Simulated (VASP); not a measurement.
# Hf4N (Pm-3m) in VASP: further runs

The runs below take Hf4N through single point, with PBE.

Program: VASP 6.6.1. These are calculated values, not measurements. Logs are shortened: lines on timing, memory, paths and dates and some standing lists are left out, and cuts for length are marked.

### Step 1. The cell of the first run

It takes space group Pm-3m (No. 221, cubic). Conventional cell: a = 4.511 Å, b = 4.511 Å, c = 4.511 Å, α = 90.00°, β = 90.00°, γ = 90.00°. Hf (site symmetry m-3m) has 12 Hf at 3.19 Å and 8 N at 3.91 Å within 4.2 Å. Hf (site symmetry 4/mmm) has 2 N at 2.26 Å within 3.0 Å. N (site symmetry m-3m) has 6 Hf at 2.26 Å within 3.0 Å.

The cell was generated, and may not be a known phase.

### Step 2. Single point, PBE

Contents of INCAR:

```
SYSTEM = Hf4N
  PREC = Accurate
  ENCUT = 600
  EDIFF = 1E-6
  ISMEAR = 0
  SIGMA = 0.1
  LREAL = .False.
  LASPH = .True.
  NELM = 120
  ALGO = Normal
  ISIF = 2
  LWAVE = .False.
  LCHARG = .False.
  GGA = PE
  NBANDS = 30
  GGA_COMPAT = .False.
```

Contents of KPOINTS:

```
regular mesh
0
Gamma
  4 4 4
  0 0 0
```

Contents of POSCAR:

```
Hf4N
1.0
    4.5111574144      0.0000000000      0.0000000000
    0.0000000000      4.5111574144      0.0000000000
    0.0000000000      0.0000000000      4.5111574144
Hf N
4 1
Direct
    0.0000000000      0.0000000000      0.0000000000
    0.5000000000      0.5000000000      0.0000000000
    0.5000000000      0.0000000000      0.5000000000
    0.0000000000      0.5000000000      0.5000000000
    0.5000000000      0.5000000000      0.5000000000
```

Potentials or basis: VASP PAW PBE potentials, release 64 (Hf_pv, N).

The run is started by

```sh
$ cat potpaw_PBE.64/Hf_pv/POTCAR potpaw_PBE.64/N/POTCAR > POTCAR
$ mpirun -np 1 vasp_std > vasp.out
```

OUTCAR:

```text
SYSTEM = Hf4N
   PREC = Accurate
   ENCUT = 600
   EDIFF = 1E-6
   ISMEAR = 0
   LREAL = .False.
   LASPH = .True.
   NELM = 120
   ISIF = 2
   GGA = PE

 ion  position               nearest neighbor table
   1  0.000  0.000  0.000-   2 3.19   3 3.19   4 3.19   3 3.19   4 3.19   2 3.19   4 3.19   4 3.19
                             2 3.19   3 3.19   3 3.19   2 3.19
   2  0.500  0.500  0.000-   5 2.26   5 2.26   4 3.19   1 3.19   3 3.19   4 3.19   3 3.19   1 3.19
                             3 3.19   3 3.19   1 3.19   4 3.19   4 3.19   1 3.19
   3  0.500  0.000  0.500-   5 2.26   5 2.26   4 3.19   1 3.19   1 3.19   2 3.19   2 3.19   4 3.19
                             2 3.19   2 3.19   1 3.19   4 3.19   1 3.19   4 3.19
   4  0.000  0.500  0.500-   5 2.26   5 2.26   3 3.19   1 3.19   1 3.19   2 3.19   1 3.19   3 3.19
                             1 3.19   2 3.19   3 3.19   2 3.19   2 3.19   3 3.19
   5  0.500  0.500  0.500-   2 2.26   3 2.26   4 2.26   2 2.26   3 2.26   4 2.26

  LATTYP: Found a simple cubic cell.
 ALAT       =     4.5111574144

  Lattice vectors:

 A1 = (   4.5111574144,   0.0000000000,   0.0000000000)
 A2 = (   0.0000000000,   4.5111574144,   0.0000000000)
 A3 = (   0.0000000000,   0.0000000000,   4.5111574144)

Analysis of symmetry for initial positions (statically):
=====================================================================
 Subroutine PRICEL returns:
 Original cell was already a primitive cell.

 Routine SETGRP: Setting up the symmetry group for a
 simple cubic supercell.

 Subroutine GETGRP returns: Found 48 space group operations
 (whereof 48 operations were pure point group operations)
 out of a pool of 48 trial point group operations.

The static configuration has the point symmetry O_h .

Analysis of symmetry for dynamics (positions and initial velocities):
=====================================================================
 Subroutine PRICEL returns:
 Original cell was already a primitive cell.

 Routine SETGRP: Setting up the symmetry group for a
 simple cubic supercell.

 Subroutine GETGRP returns: Found 48 space group operations
 (whereof 48 operations were pure point group operations)
 out of a pool of 48 trial point group operations.

The dynamic configuration has the point symmetry O_h .

 Subroutine INISYM returns: Found 48 space group operations
 (whereof 48 operations are pure point group operations),
 and found     1 'primitive' translations

----------------------------------------------------------------------------------------

                                     Primitive cell

  volume of cell :      91.8045

  direct lattice vectors                    reciprocal lattice vectors
     4.511157414  0.000000000  0.000000000     0.221672602  0.000000000  0.000000000
     0.000000000  4.511157414  0.000000000     0.000000000  0.221672602  0.000000000
     0.000000000  0.000000000  4.511157414     0.000000000  0.000000000  0.221672602

  length of vectors
     4.511157414  4.511157414  4.511157414     0.221672602  0.221672602  0.221672602

  position of ions in fractional coordinates (direct lattice)
     0.000000000  0.000000000  0.000000000
     0.500000000  0.500000000  0.000000000
     0.500000000  0.000000000  0.500000000
     0.000000000  0.500000000  0.500000000
     0.500000000  0.500000000  0.500000000

  ion indices of the primitive-cell ions
   primitive index   ion index
                 1           1
                 2           2
                 3           3
                 4           4
                 5           5

----------------------------------------------------------------------------------------

 KPOINTS: regular mesh

Automatic generation of k-mesh.
 Grid dimensions read from file:
 generate k-points for:    4    4    4

 Generating k-lattice:

  Cartesian coordinates                     Fractional coordinates (reciprocal lattice)
     0.055418150  0.000000000  0.000000000     0.250000000  0.000000000  0.000000000
     0.000000000  0.055418150  0.000000000     0.000000000  0.250000000  0.000000000
     0.000000000  0.000000000  0.055418150     0.000000000  0.000000000  0.250000000

  Length of vectors
     0.055418150  0.055418150  0.055418150

  Shift w.r.t. Gamma in fractional coordinates (k-lattice)
     0.000000000  0.000000000  0.000000000

 Subroutine IBZKPT returns following result:
 ===========================================

 Found     10 irreducible k-points:

 Following reciprocal coordinates:
            Coordinates               Weight
  0.000000  0.000000  0.000000      1.000000
  0.250000  0.000000  0.000000      6.000000
  0.500000  0.000000  0.000000      3.000000
  0.250000  0.250000  0.000000     12.000000
  0.500000  0.250000  0.000000     12.000000
  0.500000  0.500000  0.000000      3.000000
  0.250000  0.250000  0.250000      8.000000
  0.500000  0.250000  0.250000     12.000000
  0.500000  0.500000  0.250000      6.000000
  0.500000  0.500000  0.500000      1.000000
   k-points           NKPTS =     10   k-points in BZ     NKDIM =     10   number of bands    NBANDS=     30
   number of dos      NEDOS =    301   number of ions     NIONS =      5
   total plane-waves  NPLWV =  46656
   dimension x,y,z NGX =    36 NGY =   36 NGZ =   36
   dimension x,y,z NGXF=    72 NGYF=   72 NGZF=   72
   ions per type =               4   1
   NGX,Y,Z   is equivalent  to a cutoff of  13.27, 13.27, 13.27 a.u.
   NGXF,Y,Z  is equivalent  to a cutoff of  26.53, 26.53, 26.53 a.u.
 SYSTEM =  Hf4N
   PREC   = accura    normal or accurate (medium, high low for compatibility)
   ISTART =      0    job   : 0-new  1-cont  2-samecut
   ICHARG =      2    charge: 1-file 2-atom 10-const
   ISPIN  =      1    spin polarized calculation?
   LNONCOLLINEAR =      F non collinear calculations
   LSORBIT =      F    spin-orbit coupling
   LASPH  =      T    aspherical Exc in radial PAW
   ENCUT  =  600.0 eV  44.10 Ry    6.64 a.u.   9.01  9.01  9.01*2*pi/ulx,y,z
   NELM   =    120;   NELMIN=  2; NELMDL= -5     # of ELM steps
   EDIFF  = 0.1E-05   stopping-criterion for ELM
   LREAL  =      F    real-space projection
   EDIFFG = 0.1E-04   stopping-criterion for IOM
   NSW    =      0    number of steps for IOM
   IBRION =     -1    ionic relax: 0-MD 1-quasi-New 2-CG
   NFREE  =      0    steps in history (QN), initial steepest desc. (CG)
   ISIF   =      2    stress and relaxation
   ISYM   =      2    0-nonsym 1-usesym 2-fastsym
   POTIM  = 0.5000    time-step for ionic-motion
   TEBEG  =    0.0;   TEEND  =   0.0 temperature during run
   PSTRESS=    0.0 pullay stress
   NELECT =      45.0000    total number of electrons
   NUPDOWN=      -1.0000    fix difference up-down
   EMIN   =  10.00;   EMAX   =-10.00  energy-range for DOS
   EFERMI =   0.00;   METHOD = LEGACY
   ISMEAR =     0;   SIGMA  =   0.10  broadening in eV -4-tet -1-fermi 0-gaus
   EFERMI_NEDOS =   21; number of points for ismear=-14 and -15
   IALGO  =     38    algorithm
   IMIX   =      4    mixing-type and parameters
     AMIX     =   0.40;   BMIX     =  1.00
     AMIX_MAG =   1.60;   BMIX_MAG =  1.00
  volume/ion in A,a.u.               =      18.36       123.91
  Fermi-wavevector in a.u.,A,eV,Ry     =   1.290796  2.439251 22.669414  1.666155
  Thomas-Fermi vector in A             =   2.422606
   LORBIT       =      0    0 simple, 1 ext, 2 COOP (PROOUT), +10 PAW based schemes
   GGA     = PE    functional components
   LHFCALC =     F    Hartree Fock is set to
   AEXX    =    0.0000 exact exchange contribution
   IVDW    =     0    specifies the selected vdW correction
   LEPSILON=     F    determine dielectric tensor
   LRPA    =     F    only Hartree local field effects (RPA)
 non-spin polarized calculation
 Gauss-broadening in eV      SIGMA  =   0.10
  energy-cutoff  :      600.00
  volume of cell :       91.80
 maximum number of plane-waves:      3112
   NGX = 19   NGY = 19   NGZ = 19

 number of electron      44.9999994 magnetization

 Free energy of the ion-electron system (eV)
  ---------------------------------------------------
  ext. energy  EPLUGINS =         0.00000000
  ---------------------------------------------------
  free energy    TOTEN  =       -51.62863360 eV

  energy without entropy =      -51.61290552  energy(sigma->0) =      -51.62076956

 E-fermi :   5.0986     XC(G=0): -11.5682

 val. band max:        4.9868797159   @ k =   0.5000   0.2500   0.0000
 cond. band min:       5.1088125843   @ k =   0.5000   0.5000   0.2500
 fundamental gap:      0.1219328684
 Fermi energy:         5.0986264362

 k-point     1 :       0.0000    0.0000    0.0000
  band No.  band energies     occupation
      1     -25.5519      2.00000
      2     -25.5519      2.00000
      3     -25.5519      2.00000
      4     -25.1221      2.00000
      5     -25.1221      2.00000
      6     -25.1221      2.00000
[... 22 lines left out ...]
     29       9.0259      0.00000
     30       9.0259      0.00000

 k-point     2 :       0.2500    0.0000    0.0000
  band No.  band energies     occupation
      1     -25.4912      2.00000
      2     -25.4912      2.00000
      3     -25.4635      2.00000
      4     -25.1665      2.00000
      5     -25.1665      2.00000
      6     -25.1271      2.00000
[... 22 lines left out ...]
     29       8.6624      0.00000
     30       9.2412      0.00000

 k-point     3 :       0.5000    0.0000    0.0000
  band No.  band energies     occupation
      1     -25.3794      2.00000
      2     -25.3794      2.00000
      3     -25.2784      2.00000
      4     -25.2784      2.00000
      5     -25.2630      2.00000
      6     -25.2260      2.00000
[... 220 lines left out ...]
     29       8.7669      0.00000
     30       9.6061      0.00000

 k-point    10 :       0.5000    0.5000    0.5000
  band No.  band energies     occupation
      1     -25.8139      2.00000
      2     -25.5557      2.00000
      3     -25.5557      2.00000
      4     -25.5557      2.00000
      5     -24.9519      2.00000
      6     -24.9519      2.00000
[... 22 lines left out ...]
     29      10.1963      0.00000
     30      10.1963      0.00000

------------------------ aborting loop because EDIFF is reached ----------------------------------------

  FORCE on cell =-STRESS in cart. coord.  units (eV):
  Direction    XX          YY          ZZ          XY          YZ          ZX
  --------------------------------------------------------------------------------------
  -------------------------------------------------------------------------------------
  Total       -0.5940915     -0.5940915     -0.5940915      0.0000000      0.0000000     -0.0000000
  in kB      -10.3681183    -10.3681183    -10.3681183      0.0000000      0.0000000     -0.0000000
  external PRESSURE =     -10.3681183 kB  Pullay stress =       0.0000000 kB

 VOLUME and BASIS-vectors are now :
 -----------------------------------------------------------------------------
  energy-cutoff  :      600.00
  volume of cell :       91.80
      direct lattice vectors                 reciprocal lattice vectors
     4.511157414  0.000000000  0.000000000     0.221672602  0.000000000  0.000000000
     0.000000000  4.511157414  0.000000000     0.000000000  0.221672602  0.000000000
     0.000000000  0.000000000  4.511157414     0.000000000  0.000000000  0.221672602

 POSITION                                       TOTAL-FORCE (eV/Angst)
 -----------------------------------------------------------------------------------
      0.00000      0.00000      0.00000         0.000000      0.000000      0.000000
      2.25558      2.25558      0.00000         0.000000      0.000000      0.000000
      2.25558      0.00000      2.25558         0.000000      0.000000      0.000000
      0.00000      2.25558      2.25558         0.000000      0.000000      0.000000
      2.25558      2.25558      2.25558         0.000000      0.000000      0.000000
 -----------------------------------------------------------------------------------
    total drift:                                0.000000      0.000000      0.000000

  FREE ENERGIE OF THE ION-ELECTRON SYSTEM (eV)
  ---------------------------------------------------
  free  energy   TOTEN  =       -51.6286336015 eV

  energy  without entropy=      -51.6129055187  energy(sigma->0) =      -51.62076956
```

Wall time 29 s (1 thread of Intel Xeon 8481C, shared host); peak memory 0.21 GiB.

What came out:

* Free energy: -51.6286 eV
* Pressure: -1.0 GPa
* Band gap on the k mesh: zero (an odd number of electrons rules out a gap without spin polarisation)

Levels at points of the mesh, in eV from the Fermi level:
| k point | band 20 | band 21 | band 22 | band 23 | band 24 | band 25 |
| --- | --- | --- | --- | --- | --- | --- |
| (0.00, 0.00, 0.00) | -2.06 | -2.06 | -2.06 | 1.41 | 1.41 | 1.41 |
| (0.50, 0.00, 0.00) | -0.85 | -0.52 | -0.41 | -0.41 | 1.22 | 1.22 |
| (0.50, 0.50, 0.00) | -1.50 | -0.32 | -0.32 | -0.23 | 0.17 | 0.91 |
| (0.50, 0.50, 0.50) | -1.49 | 0.59 | 0.59 | 0.59 | 1.25 | 1.25 |

Caveat: spin-orbit coupling is left out, which moves the levels of the heavy elements.

### Step 3. Single point, PBE

This run uses another cell than the first one, of 26.48 Å³/atom.

Contents of INCAR:

```
  PREC = Accurate
  ENCUT = 600
  EDIFF = 1E-6
  ISMEAR = 0
  SIGMA = 0.2
  LREAL = F
  LASPH = T
  NELM = 120
  ALGO = Normal
  ISIF = 2
  LWAVE = F
  LCHARG = F
  GGA = PE
  NBANDS = 30
  GGA_COMPAT = F
```

Contents of KPOINTS:

```
Automatic mesh
0
Gamma
  4 4 4
```

Contents of POSCAR:

```
Hf4N
1.0
    5.0966163735      0.0000000000      0.0000000000
    0.0000000000      5.0966163735      0.0000000000
    0.0000000000      0.0000000000      5.0966163735
Hf N
4 1
Direct
    0.5000000000      0.5000000000      0.5000000000
    0.0000000000      0.5000000000      0.5000000000
    0.5000000000      0.0000000000      0.5000000000
    0.5000000000      0.5000000000      0.0000000000
    0.0000000000      0.0000000000      0.0000000000
```

Potentials or basis: VASP PAW PBE potentials, release 64 (Hf_pv, N).

The run is started by

```sh
$ cat potpaw_PBE.64/Hf_pv/POTCAR potpaw_PBE.64/N/POTCAR > POTCAR
$ mpirun -np 1 vasp_std > vasp.out
```

Wall time 40 s (1 thread of Intel Xeon (Emerald Rapids), shared host); peak memory 0.26 GiB.

The run converged. Its results:

* Free energy: -36.5248 eV
* Pressure: -0.3 GPa
* Band gap on the k mesh: zero (an odd number of electrons rules out a gap without spin polarisation)

Levels at points of the mesh, in eV from the Fermi level:
```csv
k point,band 19,band 20,band 21,band 22,band 23,band 24,band 25,band 26
"(0.00, 0.00, 0.00)",-2.11,-0.85,-0.85,-0.85,-0.78,-0.38,-0.38,2.15
"(0.50, 0.00, 0.00)",-1.74,-1.56,-0.33,-0.33,0.40,0.40,0.42,0.46
"(0.50, 0.50, 0.00)",-1.25,-0.52,-0.20,-0.12,-0.12,0.13,1.21,1.21
"(0.50, 0.50, 0.50)",-1.58,-0.22,0.04,0.69,0.69,0.69,1.08,1.08
```

Caveat: spin-orbit coupling is left out, which moves the levels of the heavy elements.

The gap in the log of VASP goes by the Fermi energy; the results here count the filled bands.